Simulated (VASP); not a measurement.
Runs of VASP 6.6.1 on Co. The structure is that of space group Fd-3m (No. 227), or close to it. The cells are those of the table. This isn't the form of Co at room conditions, which is hcp.

| cell | k mesh | gap on the mesh (eV) | pressure (GPa) | moment (μB) |
| --- | --- | --- | --- | --- |
| a = 3.560 Å, angles 60.0°, 2 atoms | 12 × 12 × 12 | none | -0.5 | 3.65 |
| a = 3.560 Å, angles 60.0°, 2 atoms | 11 × 11 × 11 | none | -0.5 | 3.66 |
| a = 3.607 Å, angles 60.0°, 2 atoms | 12 × 12 × 12 | none | (b) | 3.68 |
| a = 3.512 Å, angles 60.0°, 2 atoms | 12 × 12 × 12 | none | (a) | 3.62 |

Alike in all rows: task single point; level r2SCAN; potentials or basis VASP PAW PBE potentials, release 64 (Co); spin collinear, ferromagnetic start; cutoff (eV) 520; smearing fermi-dirac 0.05 eV.

Task: Fill in the values left out.

Result: (a) 4.3; (b) -4.3.

Caveats: the PAW data sets were made with another functional, which shifts forces and pressure a little; the cell stands under tension (at least some runs); the cell stands under pressure (at least some runs).

A gap of «none» marks levels without a gap at the run's occupations.

Timing: 4 timed runs behind this (r2SCAN single point; inputs of 2 atoms) needed 4.5 to 6.9 min of wall time each, on one MPI rank of Intel Xeon Platinum 8259CL (Skylake/Cascade Lake). Launch command: `mpirun -np 1 vasp_std > vasp.out`. The hosts were shared with other jobs, which can slow a run.
